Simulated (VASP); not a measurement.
The system is NbC2.

```
Nb C
1.0
    -2.38647    2.38647    2.19663
     2.38647   -2.38647    2.19663
     2.38647    2.38647   -2.19663
Nb C
1 2
Direct
  0.37220 0.37220 0.00000
  0.62352 0.12352 0.50000
  0.12352 0.62352 0.50000
```

The cell was generated, and may not be a known phase.

- Program: VASP 6.6.1
- Task: relaxation of cell and atoms
- Functional: PBE
- Potentials or basis: VASP PAW PBE potentials, release 64 (Nb_sv, C)
- Cutoff: 600 eV
- k mesh: 6 × 6 × 6
- Occupations: gaussian, width 0.2 eV
- Spin: no spin polarisation

At the start: pressure -41.8 GPa; volume 16.68 Å³/atom.

Problem. Where does the relaxation end?

Solution. Over 15 steps the energy falls by 1443.5 meV/atom and the volume is 9.75 Å³/atom (-41.5 %); space group I4/mmm (No. 139, to 0.1 Å) before and after.

The path:
| step | energy change (eV) | largest force (eV/Å) | pressure (GPa) | volume (Å³) |
| --- | --- | --- | --- | --- |
| 1 | 0.0000 | 0.0150 | -41.84 | 50.04 |
| 2 | -1.5098 | 0.0042 | 107.80 | 24.63 |
| 3 | -3.5831 | 0.0115 | -5.03 | 32.55 |
| 4 | -3.5895 | 0.0110 | -2.06 | 32.15 |
| 5 | -3.5890 | 0.0105 | 0.31 | 31.84 |
| 6 | -3.7829 | 0.0184 | 0.70 | 31.07 |
| 7 | -3.9664 | 0.0208 | 2.23 | 30.13 |
| 8 | -4.2747 | 0.0261 | 13.19 | 27.97 |
| 9 | -4.2768 | 0.0132 | 5.99 | 28.76 |
| 10 | -4.3004 | 0.0215 | 9.43 | 28.34 |
| 11 | -4.1537 | 0.0190 | -15.42 | 31.30 |
| 12 | -4.3286 | 0.0233 | 0.83 | 29.16 |
| 13 | -4.3287 | 0.0233 | 1.30 | 29.11 |
| 14 | -4.3290 | 0.0146 | -1.25 | 29.40 |
| 15 | -4.3306 | 0.0186 | -0.06 | 29.26 |

Final structure:
```yaml
crystal:
  lattice:
    - [-2.16729, 2.16729, 1.55758]
    - [2.16729, -2.16729, 1.55758]
    - [2.16729, 2.16729, -1.55758]
  atoms:
    - { symbol: Nb, position: [0.37188, 0.37188, 0.00000] }
    - { symbol: C, position: [0.62367, 0.12367, 0.50000] }
    - { symbol: C, position: [0.12367, 0.62367, 0.50000] }
```

Caveat: the volume moved by over 15 % at a fixed basis, so the end points are rough; an odd number of electrons without spin polarisation forces a metal; a magnetic or distorted state may lie lower.

Timing: the PBE cell relaxation behind this (3 atoms in its input) took 5 min (wall time) on one MPI rank of Intel Xeon (Emerald Rapids). The command was `mpirun -np 1 vasp_std > vasp.out`. The host was shared, so the time is rough.
